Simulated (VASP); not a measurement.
# AlN (P6_3mc) in VASP: relaxation of cell and atoms with PBE0

Aim: the relaxation of cell and atoms of AlN with PBE0.

Everything below comes from runs of VASP 6.6.1. Logs are shortened: lines on timing, memory, paths and dates and some standing lists are left out, and cuts for length are marked.

## (1) The cell of the first run

The structure is hexagonal, space group P6_3mc (No. 186). Conventional cell: a = 3.113 Å, b = 3.113 Å, c = 4.981 Å, α = 90.00°, β = 90.00°, γ = 120.00°. Within 2.5 Å of Al (site symmetry 3m) lie 4 N at 1.89 Å. Within 2.5 Å of N (site symmetry 3m) lie 4 Al at 1.89 Å.

## (2) Relaxation of cell and atoms, PBE0

The input, POSCAR:

```
AlN
1.0
    3.1130000000      0.0000000000      0.0000000000
   -1.5565000000      2.6959370820      0.0000000000
    0.0000000000      0.0000000000      4.9810000000
Al N
2 2
Direct
    0.6666666667      0.3333333333      0.5000000000
    0.3333333333      0.6666666667      0.0000000000
    0.6666666667      0.3333333333      0.8800000000
    0.3333333333      0.6666666667      0.3800000000
```

The input, INCAR.step1:

```
PREC = Accurate
ENCUT = 600
EDIFF = 1E-5
ISMEAR = -1
SIGMA = 0.05
LREAL = F
LASPH = T
NELM = 60
ALGO = Normal
LWAVE = T
LCHARG = F
GGA = PE
NBANDS = 16
KPAR = 4
```

The input, INCAR.step2:

```
PREC = Accurate
ENCUT = 600
EDIFF = 1E-6
ISMEAR = -1
SIGMA = 0.05
LREAL = F
LASPH = T
NELM = 60
ALGO = Normal
ISIF = 3
LWAVE = F
LCHARG = F
GGA = PE
LHFCALC = T
AEXX = 0.25
PRECFOCK = Normal
IBRION = 2
NSW = 60
EDIFFG = -0.01
ISTART = 1
KPAR = 4
```

The input, KPOINTS:

```
regular mesh
0
Gamma
  6 6 4
```

Potentials or basis: VASP PAW PBE potentials, release 64 (Al, N).

Run with:

```bash
$ cat potpaw_PBE.64/Al/POTCAR potpaw_PBE.64/N/POTCAR > POTCAR
$ cp INCAR.step1 INCAR
$ mpirun -np 4 vasp_std > vasp.out
$ cp INCAR.step2 INCAR
$ mpirun -np 4 vasp_std > vasp.out
```

OUTCAR:

```text
PREC = Accurate
   ENCUT = 600
   EDIFF = 1E-6
   ISMEAR = -1
   LREAL = F
   LASPH = T
   NELM = 60
   ISIF = 3
   GGA = PE
   LHFCALC = T
   AEXX = 0.25
   PRECFOCK = Normal
   IBRION = 2
   NSW = 60
   EDIFFG = -0.01
   ISTART = 1

 ion  position               nearest neighbor table
   1  0.667  0.333  0.500-   3 1.89   4 1.89   4 1.89   4 1.89   2 3.07   2 3.07   2 3.07   2 3.07
                             2 3.07   2 3.07
   2  0.333  0.667  0.000-   4 1.89   3 1.89   3 1.89   3 1.89   1 3.07   1 3.07   1 3.07   1 3.07
                             1 3.07   1 3.07
   3  0.667  0.333  0.880-   1 1.89   2 1.89   2 1.89   2 1.89
   4  0.333  0.667  0.380-   2 1.89   1 1.89   1 1.89   1 1.89

  LATTYP: Found a hexagonal cell.
 ALAT       =     3.1130000000
 C/A-ratio  =     1.6000642467

  Lattice vectors:

 A1 = (   3.1130000000,   0.0000000000,   0.0000000000)
 A2 = (  -1.5565000000,   2.6959370820,   0.0000000000)
 A3 = (   0.0000000000,   0.0000000000,   4.9810000000)

Analysis of symmetry for initial positions (statically):
=====================================================================
 Subroutine PRICEL returns:
 Original cell was already a primitive cell.

 Routine SETGRP: Setting up the symmetry group for a
 hexagonal supercell.

 Subroutine GETGRP returns: Found 12 space group operations
 (whereof  6 operations were pure point group operations)
 out of a pool of 24 trial point group operations.

The static configuration has the point symmetry C_3v.
 The point group associated with its full space group is C_6v.

Analysis of symmetry for dynamics (positions and initial velocities):
=====================================================================
 Subroutine PRICEL returns:
 Original cell was already a primitive cell.

 Routine SETGRP: Setting up the symmetry group for a
 hexagonal supercell.

 Subroutine GETGRP returns: Found 12 space group operations
 (whereof  6 operations were pure point group operations)
 out of a pool of 24 trial point group operations.

The dynamic configuration has the point symmetry C_3v.
 The point group associated with its full space group is C_6v.

 Subroutine INISYM returns: Found 12 space group operations
 (whereof  6 operations are pure point group operations),
 and found     1 'primitive' translations

----------------------------------------------------------------------------------------

                                     Primitive cell

  volume of cell :      41.8028

  direct lattice vectors                    reciprocal lattice vectors
     3.113000000  0.000000000  0.000000000     0.321233537  0.185464269  0.000000000
    -1.556500000  2.695937082  0.000000000     0.000000000  0.370928538  0.000000000
     0.000000000  0.000000000  4.981000000     0.000000000  0.000000000  0.200762899

  length of vectors
     3.113000000  3.113000000  4.981000000     0.370928538  0.370928538  0.200762899

  position of ions in fractional coordinates (direct lattice)
     0.666666667  0.333333333  0.500000000
     0.333333333  0.666666667  0.000000000
     0.666666667  0.333333333  0.880000000
     0.333333333  0.666666667  0.380000000

  ion indices of the primitive-cell ions
   primitive index   ion index
                 1           1
                 2           2
                 3           3
                 4           4

----------------------------------------------------------------------------------------

 KPOINTS: regular mesh

Automatic generation of k-mesh.
 Grid dimensions read from file:
 generate k-points for:    6    6    4

 Generating k-lattice:

  Cartesian coordinates                     Fractional coordinates (reciprocal lattice)
     0.053538923  0.030910711  0.000000000     0.166666667  0.000000000  0.000000000
     0.000000000  0.061821423  0.000000000     0.000000000  0.166666667  0.000000000
     0.000000000  0.000000000  0.050190725     0.000000000  0.000000000  0.250000000

  Length of vectors
     0.061821423  0.061821423  0.050190725

  Shift w.r.t. Gamma in fractional coordinates (k-lattice)
     0.000000000  0.000000000  0.000000000

 Subroutine IBZKPT returns following result:
 ===========================================

 Found     21 irreducible k-points:

 Following reciprocal coordinates:
            Coordinates               Weight
  0.000000  0.000000  0.000000      1.000000
  0.166667  0.000000  0.000000      6.000000
  0.333333  0.000000  0.000000      6.000000
  0.500000  0.000000  0.000000      3.000000
  0.166667  0.166667  0.000000      6.000000
  0.333333  0.166667  0.000000     12.000000
[... 13 lines left out ...]
  0.333333  0.166667  0.500000     12.000000
  0.333333  0.333333  0.500000      2.000000
   k-points           NKPTS =     21   k-points in BZ     NKDIM =    144   number of bands    NBANDS=     12
   number of dos      NEDOS =    301   number of ions     NIONS =      4
   total plane-waves  NPLWV =  31360
   dimension x,y,z NGX =    28 NGY =   28 NGZ =   40
   dimension x,y,z NGXF=    56 NGYF=   56 NGZF=   80
   ions per type =               2   2
   NGX,Y,Z   is equivalent  to a cutoff of  14.95, 14.95, 13.35 a.u.
   NGXF,Y,Z  is equivalent  to a cutoff of  29.91, 29.91, 26.70 a.u.
 SYSTEM =  unknown system
   PREC   = accura    normal or accurate (medium, high low for compatibility)
   ISTART =      1    job   : 0-new  1-cont  2-samecut
   ICHARG =      0    charge: 1-file 2-atom 10-const
   ISPIN  =      1    spin polarized calculation?
   LNONCOLLINEAR =      F non collinear calculations
   LSORBIT =      F    spin-orbit coupling
   LASPH  =      T    aspherical Exc in radial PAW
   ENCUT  =  600.0 eV  44.10 Ry    6.64 a.u.   6.22  6.22  9.95*2*pi/ulx,y,z
   NELM   =     60;   NELMIN=  2; NELMDL=  0     # of ELM steps
   EDIFF  = 0.1E-05   stopping-criterion for ELM
   LREAL  =      F    real-space projection
   EDIFFG = -.1E-01   stopping-criterion for IOM
   NSW    =     60    number of steps for IOM
   IBRION =      2    ionic relax: 0-MD 1-quasi-New 2-CG
   NFREE  =      1    steps in history (QN), initial steepest desc. (CG)
   ISIF   =      3    stress and relaxation
   ISYM   =      3    0-nonsym 1-usesym 2-fastsym
   POTIM  = 0.5000    time-step for ionic-motion
   TEBEG  =    0.0;   TEEND  =   0.0 temperature during run
   PSTRESS=    0.0 pullay stress
   NELECT =      16.0000    total number of electrons
   NUPDOWN=      -1.0000    fix difference up-down
   EMIN   =  10.00;   EMAX   =-10.00  energy-range for DOS
   EFERMI =   0.00;   METHOD = LEGACY
   ISMEAR =    -1;   SIGMA  =   0.05  broadening in eV -4-tet -1-fermi 0-gaus
   EFERMI_NEDOS =   21; number of points for ismear=-14 and -15
   IALGO  =     38    algorithm
   IMIX   =      1    mixing-type and parameters
     AMIX     =   0.40;   BMIX     =  1.00
     AMIX_MAG =   1.60;   BMIX_MAG =  1.00
  volume/ion in A,a.u.               =      10.45        70.52
  Fermi-wavevector in a.u.,A,eV,Ry     =   1.188629  2.246183 19.222843  1.412839
  Thomas-Fermi vector in A             =   2.324754
   LORBIT       =      0    0 simple, 1 ext, 2 COOP (PROOUT), +10 PAW based schemes
   GGA     = PE    functional components
   LHFCALC =     T    Hartree Fock is set to
   PRECFOCK=normal    Normal, Fast or Accurate (Low or Medium for compatibility)
   ENCUT4O =  -1.0   cutoff for four orbital integrals eV
   NKREDX  =     1    reduce k-point grid by
   NKREDY  =     1    reduce k-point grid by
   NKREDZ  =     1    reduce k-point grid by
   AEXX    =    0.2500 exact exchange contribution
   HFSCREEN=    0.0000 screening length (either q_TF or 0.3 A-1)
   HFSCREENC=   0.0000 screening length for correlation (either q_TF or 0.3 A-1)
   ENCUTFOCK=  -1.0 apply spherical cutoff to Coloumb kernel
   IVDW    =     0    specifies the selected vdW correction
   LEPSILON=     F    determine dielectric tensor
   LRPA    =     F    only Hartree local field effects (RPA)
 conjugate gradient relaxation of ions
 non-spin polarized calculation
  energy-cutoff  :      600.00
  volume of cell :       41.80
 maximum number of plane-waves:      1412
 NGX is ok and might be reduce to    28

--------------------------------------- Ionic step        1  -------------------------------------------

 number of electron      16.0000000 magnetization

 Free energy of the ion-electron system (eV)
  ---------------------------------------------------
  ext. energy  EPLUGINS =         0.00000000
  ---------------------------------------------------
  free energy    TOTEN  =       -36.74106747 eV

  energy without entropy =      -36.74106747  energy(sigma->0) =      -36.74106747

------------------------ aborting loop because EDIFF is reached ----------------------------------------

  FORCE on cell =-STRESS in cart. coord.  units (eV):
  Direction    XX          YY          ZZ          XY          YZ          ZX
  --------------------------------------------------------------------------------------
  -------------------------------------------------------------------------------------
  Total       -0.6023429     -0.6023429     -0.1817974      0.0000000     -0.0000000      0.0000000
  in kB      -23.0860132    -23.0860132     -6.9677560      0.0000000     -0.0000000      0.0000000
  external PRESSURE =     -17.7132608 kB  Pullay stress =       0.0000000 kB

 VOLUME and BASIS-vectors are now :
 -----------------------------------------------------------------------------
  energy-cutoff  :      600.00
  volume of cell :       41.80
      direct lattice vectors                 reciprocal lattice vectors
     3.113000000  0.000000000  0.000000000     0.321233537  0.185464269  0.000000000
    -1.556500000  2.695937082  0.000000000     0.000000000  0.370928538  0.000000000
     0.000000000  0.000000000  4.981000000     0.000000000  0.000000000  0.200762899
[... 153 lines left out ...]
 POSITION                                       TOTAL-FORCE (eV/Angst)
 -----------------------------------------------------------------------------------
      1.55146      0.89574      2.48193        -0.000000      0.000000     -0.009693
     -0.00000      1.79147      4.96784        -0.000000      0.000000     -0.009693
      1.55146      0.89574      4.37918         0.000000     -0.000000      0.009693
     -0.00000      1.79147      1.89327         0.000000     -0.000000      0.009693
 -----------------------------------------------------------------------------------
    total drift:                                0.000000      0.000000      0.000032

  FREE ENERGIE OF THE ION-ELECTRON SYSTEM (eV)
  ---------------------------------------------------
  free  energy   TOTEN  =       -36.7443232560 eV

  energy  without entropy=      -36.7443232560  energy(sigma->0) =      -36.74432326

--------------------------------------- Ionic step        6  -------------------------------------------

 number of electron      15.9999999 magnetization

 Free energy of the ion-electron system (eV)
  ---------------------------------------------------
  ext. energy  EPLUGINS =         0.00000000
  ---------------------------------------------------
  free energy    TOTEN  =       -36.74434903 eV

  energy without entropy =      -36.74434903  energy(sigma->0) =      -36.74434903

 E-fermi :   5.8970     XC(G=0):  -8.6176

 val. band max:        4.9335698898   @ k =   0.0000   0.0000   0.0000
 cond. band min:      11.2978739060   @ k =   0.0000   0.0000   0.0000
 fundamental gap:      6.3643040162
 Fermi energy:         5.8969727421

 k-point     1 :       0.0000    0.0000    0.0000
  band No.  band energies     occupation
      1     -11.8577      2.00000
      2      -9.5384      2.00000
      3      -1.6519      2.00000
      4       3.9546      2.00000
      5       3.9546      2.00000
      6       4.6859      2.00000
      7       4.6859      2.00000
      8       4.9336      2.00000
      9      11.2979      0.00000
     10      13.8828      0.00000
     11      18.2384      0.00000
     12      18.5266      0.00000

 k-point     2 :       0.1667    0.0000    0.0000
  band No.  band energies     occupation
      1     -11.4822      2.00000
      2      -9.3351      2.00000
      3      -1.1924      2.00000
      4       2.4269      2.00000
      5       3.3141      2.00000
      6       3.5236      2.00000
      7       4.5944      2.00000
      8       4.7391      2.00000
      9      12.6324      0.00000
     10      15.0013      0.00000
     11      16.5507      0.00000
     12      17.1451      0.00000
[... 305 lines left out ...]
 POSITION                                       TOTAL-FORCE (eV/Angst)
 -----------------------------------------------------------------------------------
      1.55196      0.89603      2.47952        -0.000000      0.000000     -0.000303
     -0.00000      1.79205      4.96382        -0.000000     -0.000000     -0.000303
      1.55196      0.89603      4.37715         0.000000     -0.000000      0.000303
     -0.00000      1.79205      1.89285         0.000000     -0.000000      0.000303
 -----------------------------------------------------------------------------------
    total drift:                                0.000000      0.000000     -0.000059

  FREE ENERGIE OF THE ION-ELECTRON SYSTEM (eV)
  ---------------------------------------------------
  free  energy   TOTEN  =       -36.7443490271 eV

  energy  without entropy=      -36.7443490270  energy(sigma->0) =      -36.74434903

 reached required accuracy - stopping structural energy minimisation
```

It took 51 min on 4 MPI ranks of AMD EPYC 9755, shared host; peak memory 0.16 GiB.

Results:

```
Free energy                           : -36.7443 eV
Relaxed volume                        : 10.36 Å³/atom
Relaxed cell                          : a = 3.104 Å, b = 3.104 Å, c = 4.969 Å, α = 90.00°, β = 90.00°, γ = 120.00°
Space group after relaxing (to 0.1 Å) : P6_3mc (No. 186)
Energy gained by relaxing             : 0.8 meV/atom
Ionic steps                           : 6
Pressure after relaxing               : -0.1 GPa
Band gap on the k mesh                : 6.36 eV
```

The path:
```csv
step,energy change (eV),largest force (eV/Å),pressure (GPa),volume (Å³)
1,0.0000,0.1277,-1.77,41.80
2,-0.0001,0.0886,1.83,41.11
3,-0.0031,0.0182,0.03,41.45
4,-0.0031,0.0206,0.01,41.46
5,-0.0033,0.0097,-0.04,41.46
6,-0.0033,0.0003,-0.05,41.46
```

Final structure:
```cif
data_structure
_symmetry_space_group_name_H-M 'P 1'
_symmetry_Int_Tables_number 1
_cell_length_a 3.1039
_cell_length_b 3.1039
_cell_length_c 4.9686
_cell_angle_alpha 90.000
_cell_angle_beta 90.000
_cell_angle_gamma 120.000
_cell_volume 41.46
loop_
_atom_site_label
_atom_site_type_symbol
_atom_site_fract_x
_atom_site_fract_y
_atom_site_fract_z
_atom_site_occupancy
Al1 Al 0.66667 0.33333 0.49904 1
Al2 Al 0.33333 0.66667 0.99904 1
N1 N 0.66667 0.33333 0.88096 1
N2 N 0.33333 0.66667 0.38096 1
```

Levels at points of the mesh, in eV from the valence-band top:
```csv
k point,band 4,band 5,band 6,band 7,band 8,band 9,band 10,band 11,band 12
"(0.00, 0.00, 0.00)",-0.98,-0.98,-0.25,-0.25,0.00,6.36,8.95,13.30,13.59
"(0.50, 0.00, 0.00)",-4.59,-3.69,-2.33,-1.93,-0.78,7.94,7.95,10.55,12.90
"(0.00, 0.00, 0.50)",-3.64,-0.63,-0.63,-0.63,-0.63,8.77,8.77,12.84,12.84
"(0.50, 0.00, 0.50)",-6.16,-1.64,-1.64,-1.51,-1.51,7.43,7.43,11.60,11.60
```

Caveat: the PAW data sets were made with another functional, which shifts forces and pressure a little.
